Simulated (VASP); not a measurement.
# Pt (Fd-3m) in VASP: relaxation of cell and atoms with PBEsol

Aim: the relaxation of cell and atoms of Pt with PBEsol.

Everything below comes from runs of VASP 6.6.1. Logs are shortened: lines on timing, memory, paths and dates and some standing lists are left out, and cuts for length are marked.

### 1 The cell of the first run

Symmetry: Fd-3m, No. 227, cubic system. The conventional cell has a = 5.054 Å, b = 5.054 Å, c = 5.054 Å, α = 90.00°, β = 90.00°, γ = 90.00°. Within 2.9 Å of Pt (site symmetry -43m) lie 4 Pt at 2.19 Å.

This isn't the form of Pt at room conditions, which is fcc.

### 2 Relaxation of cell and atoms, PBEsol, target pressure 120 GPa, at which the enthalpy is minimised

Contents of INCAR:

```
SYSTEM = Pt
PREC = Accurate
ENCUT = 500
EDIFF = 1E-7
ISMEAR = -1
SIGMA = 0.05
LREAL = .False.
LASPH = .True.
NELM = 120
ALGO = Normal
ISIF = 3
LWAVE = .False.
LCHARG = .False.
GGA = PS
IBRION = 2
NSW = 32
EDIFFG = -0.005
PSTRESS = 1200.0
GGA_COMPAT = .False.
NELMIN = 4
```

Contents of KPOINTS:

```
Automatic mesh
0
Gamma
  13 13 13
  0 0 0
```

Contents of POSCAR:

```
Pt
1.0
    0.0000000000      2.5271568330      2.5271568330
    2.5271568330      0.0000000000      2.5271568330
    2.5271568330      2.5271568330      0.0000000000
Pt
2
Direct
   -0.1250000000     -0.1250000000     -0.1250000000
    0.1250000000      0.1250000000      0.1250000000
```

Potentials or basis: VASP PAW PBE potentials, release 64 (Pt).

The run is started by

```
$ cat potpaw_PBE.64/Pt/POTCAR > POTCAR
$ mpirun -np 1 vasp_std > vasp.out
```

OUTCAR:

```text
SYSTEM = Pt
   PREC = Accurate
   ENCUT = 500
   EDIFF = 1E-7
   ISMEAR = -1
   LREAL = .False.
   LASPH = .True.
   NELM = 120
   ISIF = 3
   GGA = PS
   IBRION = 2
   NSW = 32
   EDIFFG = -0.005
   PSTRESS = 1200.0
   NELMIN = 4

 ion  position               nearest neighbor table
   1  0.875  0.875  0.875-   2 2.19   2 2.19   2 2.19   2 2.19
   2  0.125  0.125  0.125-   1 2.19   1 2.19   1 2.19   1 2.19

  LATTYP: Found a face centered cubic cell.
 ALAT       =     5.0543136660

  Lattice vectors:

 A1 = (   0.0000000000,   2.5271568330,   2.5271568330)
 A2 = (   2.5271568330,   0.0000000000,   2.5271568330)
 A3 = (   2.5271568330,   2.5271568330,   0.0000000000)

Analysis of symmetry for initial positions (statically):
=====================================================================
 Subroutine PRICEL returns:
 Original cell was already a primitive cell.

 Routine SETGRP: Setting up the symmetry group for a
 face centered cubic supercell.

 Subroutine GETGRP returns: Found 48 space group operations
 (whereof 12 operations were pure point group operations)
 out of a pool of 48 trial point group operations.

The static configuration has the point symmetry D_3d.
 The point group associated with its full space group is O_h .

Analysis of symmetry for dynamics (positions and initial velocities):
=====================================================================
 Subroutine PRICEL returns:
 Original cell was already a primitive cell.

 Routine SETGRP: Setting up the symmetry group for a
 face centered cubic supercell.

 Subroutine GETGRP returns: Found 48 space group operations
 (whereof 12 operations were pure point group operations)
 out of a pool of 48 trial point group operations.

The dynamic configuration has the point symmetry D_3d.
 The point group associated with its full space group is O_h .

 Subroutine INISYM returns: Found 48 space group operations
 (whereof 12 operations are pure point group operations),
 and found     1 'primitive' translations

----------------------------------------------------------------------------------------

                                     Primitive cell

  volume of cell :      32.2795

  direct lattice vectors                    reciprocal lattice vectors
     0.000000000  2.527156833  2.527156833    -0.197850800  0.197850800  0.197850800
     2.527156833  0.000000000  2.527156833     0.197850800 -0.197850800  0.197850800
     2.527156833  2.527156833  0.000000000     0.197850800  0.197850800 -0.197850800

  length of vectors
     3.573939467  3.573939467  3.573939467     0.342687637  0.342687637  0.342687637

  position of ions in fractional coordinates (direct lattice)
     0.875000000  0.875000000  0.875000000
     0.125000000  0.125000000  0.125000000

  ion indices of the primitive-cell ions
   primitive index   ion index
                 1           1
                 2           2

----------------------------------------------------------------------------------------

 KPOINTS: Automatic mesh

Automatic generation of k-mesh.
 Grid dimensions read from file:
 generate k-points for:   13   13   13

 Generating k-lattice:

  Cartesian coordinates                     Fractional coordinates (reciprocal lattice)
    -0.015219292  0.015219292  0.015219292     0.076923077  0.000000000  0.000000000
     0.015219292 -0.015219292  0.015219292     0.000000000  0.076923077  0.000000000
     0.015219292  0.015219292 -0.015219292     0.000000000  0.000000000  0.076923077

  Length of vectors
     0.026360587  0.026360587  0.026360587

  Shift w.r.t. Gamma in fractional coordinates (k-lattice)
     0.000000000  0.000000000  0.000000000

 Subroutine IBZKPT returns following result:
 ===========================================

 Found     84 irreducible k-points:

 Following reciprocal coordinates:
            Coordinates               Weight
  0.000000  0.000000  0.000000      1.000000
  0.076923  0.000000  0.000000      8.000000
  0.153846  0.000000  0.000000      8.000000
  0.230769  0.000000  0.000000      8.000000
  0.307692  0.000000  0.000000      8.000000
  0.384615  0.000000  0.000000      8.000000
[... 16 lines left out ...]
  0.384615  0.153846  0.000000     24.000000
  0.461538  0.153846  0.000000     24.000000
 [... further k-points ...]
   k-points           NKPTS =     84   k-points in BZ     NKDIM =     84   number of bands    NBANDS=     14
   number of dos      NEDOS =    301   number of ions     NIONS =      2
   total plane-waves  NPLWV =  21952
   dimension x,y,z NGX =    28 NGY =   28 NGZ =   28
   dimension x,y,z NGXF=    56 NGYF=   56 NGZF=   56
   ions per type =               2
   NGX,Y,Z   is equivalent  to a cutoff of  13.02, 13.02, 13.02 a.u.
   NGXF,Y,Z  is equivalent  to a cutoff of  26.05, 26.05, 26.05 a.u.
 SYSTEM =  Pt
   PREC   = accura    normal or accurate (medium, high low for compatibility)
   ISTART =      0    job   : 0-new  1-cont  2-samecut
   ICHARG =      2    charge: 1-file 2-atom 10-const
   ISPIN  =      1    spin polarized calculation?
   LNONCOLLINEAR =      F non collinear calculations
   LSORBIT =      F    spin-orbit coupling
   LASPH  =      T    aspherical Exc in radial PAW
   ENCUT  =  500.0 eV  36.75 Ry    6.06 a.u.   6.52  6.52  6.52*2*pi/ulx,y,z
   NELM   =    120;   NELMIN=  4; NELMDL= -5     # of ELM steps
   EDIFF  = 0.1E-06   stopping-criterion for ELM
   LREAL  =      F    real-space projection
   EDIFFG = -.5E-02   stopping-criterion for IOM
   NSW    =     32    number of steps for IOM
   IBRION =      2    ionic relax: 0-MD 1-quasi-New 2-CG
   NFREE  =      1    steps in history (QN), initial steepest desc. (CG)
   ISIF   =      3    stress and relaxation
   ISYM   =      2    0-nonsym 1-usesym 2-fastsym
   POTIM  = 0.5000    time-step for ionic-motion
   TEBEG  =    0.0;   TEEND  =   0.0 temperature during run
   PSTRESS= 1200.0 pullay stress
   NELECT =      20.0000    total number of electrons
   NUPDOWN=      -1.0000    fix difference up-down
   EMIN   =  10.00;   EMAX   =-10.00  energy-range for DOS
   EFERMI =   0.00;   METHOD = LEGACY
   ISMEAR =    -1;   SIGMA  =   0.05  broadening in eV -4-tet -1-fermi 0-gaus
   EFERMI_NEDOS =   21; number of points for ismear=-14 and -15
   IALGO  =     38    algorithm
   IMIX   =      4    mixing-type and parameters
     AMIX     =   0.40;   BMIX     =  1.00
     AMIX_MAG =   1.60;   BMIX_MAG =  1.00
  volume/ion in A,a.u.               =      16.14       108.92
  Fermi-wavevector in a.u.,A,eV,Ry     =   1.395648  2.637393 26.501890  1.947834
  Thomas-Fermi vector in A             =   2.519080
   LORBIT       =      0    0 simple, 1 ext, 2 COOP (PROOUT), +10 PAW based schemes
   GGA     = PS    functional components
   LHFCALC =     F    Hartree Fock is set to
   AEXX    =    0.0000 exact exchange contribution
   IVDW    =     0    specifies the selected vdW correction
   LEPSILON=     F    determine dielectric tensor
   LRPA    =     F    only Hartree local field effects (RPA)
 conjugate gradient relaxation of ions
 non-spin polarized calculation
  energy-cutoff  :      500.00
  volume of cell :       32.28
 maximum number of plane-waves:       869
 NGX is ok and might be reduce to    28

--------------------------------------- Ionic step        1  -------------------------------------------

 number of electron      20.0000002 magnetization

 Free energy of the ion-electron system (eV)
  ---------------------------------------------------
  ext. energy  EPLUGINS =         0.00000000
  ---------------------------------------------------
  free energy    TOTEN  =        -7.91421522 eV

  energy without entropy =       -7.89383804  energy(sigma->0) =       -7.90402663

------------------------ aborting loop because EDIFF is reached ----------------------------------------

  FORCE on cell =-STRESS in cart. coord.  units (eV):
  Direction    XX          YY          ZZ          XY          YZ          ZX
  --------------------------------------------------------------------------------------
  -------------------------------------------------------------------------------------
  Total       23.2043943     23.2043943     23.2043943     -0.0000000      0.0000000     -0.0000000
  in kB     1151.7394428   1151.7394428   1151.7394428     -0.0000000      0.0000000     -0.0000000
  external PRESSURE =     -48.2605572 kB  Pullay stress =    1200.0000000 kB
[... 99 lines left out ...]
  enthalpy is  TOTEN    =        16.2586006974 eV   P V=       23.9910195851

--------------------------------------- Ionic step        4  -------------------------------------------

 number of electron      20.0000002 magnetization

 Free energy of the ion-electron system (eV)
  ---------------------------------------------------
  ext. energy  EPLUGINS =         0.00000000
  ---------------------------------------------------
  free energy    TOTEN  =        -7.72625872 eV

  energy without entropy =       -7.70621969  energy(sigma->0) =       -7.71623920

 E-fermi :  11.3242     XC(G=0): -12.8865

 val. band max:       11.3230753372   @ k =   0.4615   0.1538   0.0000
 cond. band min:      11.3354776986   @ k =  -0.3846   0.1538   0.0000
 fundamental gap:      0.0124023614
 Fermi energy:        11.3242275017

 k-point     1 :       0.0000    0.0000    0.0000
  band No.  band energies     occupation
      1       0.5853      2.00000
      2       3.2089      2.00000
      3       3.2089      2.00000
      4       4.0472      2.00000
      5       4.0472      2.00000
      6       4.0472      2.00000
      7       7.9246      2.00000
      8       7.9246      2.00000
      9       7.9246      2.00000
     10      11.4478      0.15589
     11      11.4478      0.15589
     12      22.8558      0.00000
     13      22.9328      0.00000
     14      24.1431      0.00000
[... 375 lines left out ...]
 k-point    24 :       0.4615    0.1538    0.0000
  band No.  band energies     occupation
      1       2.5291      2.00000
      2       3.1290      2.00000
      3       3.5610      2.00000
      4       3.7075      2.00000
      5       4.2123      2.00000
      6       4.9347      2.00000
      7       7.0338      2.00000
      8       8.7704      2.00000
      9       8.8320      2.00000
     10      10.4370      2.00000
     11      11.3231      1.01152
     12      13.3736      0.00000
     13      19.3415      0.00000
     14      19.7292      0.00000

 [... further k-points ...]

------------------------ aborting loop because EDIFF is reached ----------------------------------------

  FORCE on cell =-STRESS in cart. coord.  units (eV):
  Direction    XX          YY          ZZ          XY          YZ          ZX
  --------------------------------------------------------------------------------------
  -------------------------------------------------------------------------------------
  Total       23.9833483     23.9833483     23.9833483      0.0000000     -0.0000000      0.0000000
  in kB     1199.9246422   1199.9246422   1199.9246422      0.0000000     -0.0000000      0.0000000
  external PRESSURE =      -0.0753578 kB  Pullay stress =    1200.0000000 kB
[... 17 lines left out ...]
  FREE ENERGIE OF THE ION-ELECTRON SYSTEM (eV)
  ---------------------------------------------------
  free  energy   TOTEN  =        -7.7262587152 eV

  energy  without entropy=       -7.7062196876  energy(sigma->0) =       -7.71623920

  enthalpy is  TOTEN    =        16.2585957855 eV   P V=       23.9848545007

 reached required accuracy - stopping structural energy minimisation
```

Wall time 2.3 min (1 thread of Intel Xeon 8481C, shared host); peak memory 0.19 GiB.

Results:

```
Free energy                                                : -7.7263 eV
Relaxed volume                                             : 16.01 Å³/atom
Relaxed cell                                               : a = 3.564 Å, b = 3.564 Å, c = 3.564 Å, α = 60.00°, β = 60.00°, γ = 60.00°
Space group after relaxing (to 0.1 Å)                      : Fd-3m (No. 227)
Energy change on relaxing (the run minimises the enthalpy) : +94.0 meV/atom
Ionic steps                                                : 4
Pressure after relaxing                                    : 120.0 GPa
Band gap on the k mesh                                     : zero (bands 10 and 11 overlap by 1.01 eV)
```

Step by step:
| step | energy change (eV) | largest force (eV/Å) | pressure (GPa) | volume (Å³) |
| --- | --- | --- | --- | --- |
| 1 | 0.0000 | 0.0000 | 115.17 | 32.28 |
| 2 | 1.9095 | 0.0000 | 163.10 | 30.06 |
| 3 | 0.1818 | 0.0000 | 119.83 | 32.03 |
| 4 | 0.1880 | 0.0000 | 119.99 | 32.02 |

Final structure:
```xyz
2
Lattice="0.0000 2.5205 2.5205 2.5205 0.0000 2.5205 2.5205 2.5205 0.0000" Properties=species:S:1:pos:R:3 pbc="T T T"
Pt    4.4108    4.4108    4.4108
Pt    0.6301    0.6301    0.6301
```

Levels at points of the mesh, in eV from the Fermi level:
```tsv
k point	band 6	band 7	band 8	band 9	band 10	band 11	band 12	band 13	band 14
(0.00, 0.00, 0.00)	-7.28	-3.40	-3.40	-3.40	0.12	0.12	11.53	11.61	12.82
```

Caveat: the cell is relaxed towards a set pressure, so the run minimises the enthalpy, not the energy; the PAW data sets were made with another functional, which shifts forces and pressure a little; spin-orbit coupling is left out, which moves the levels of the heavy elements.
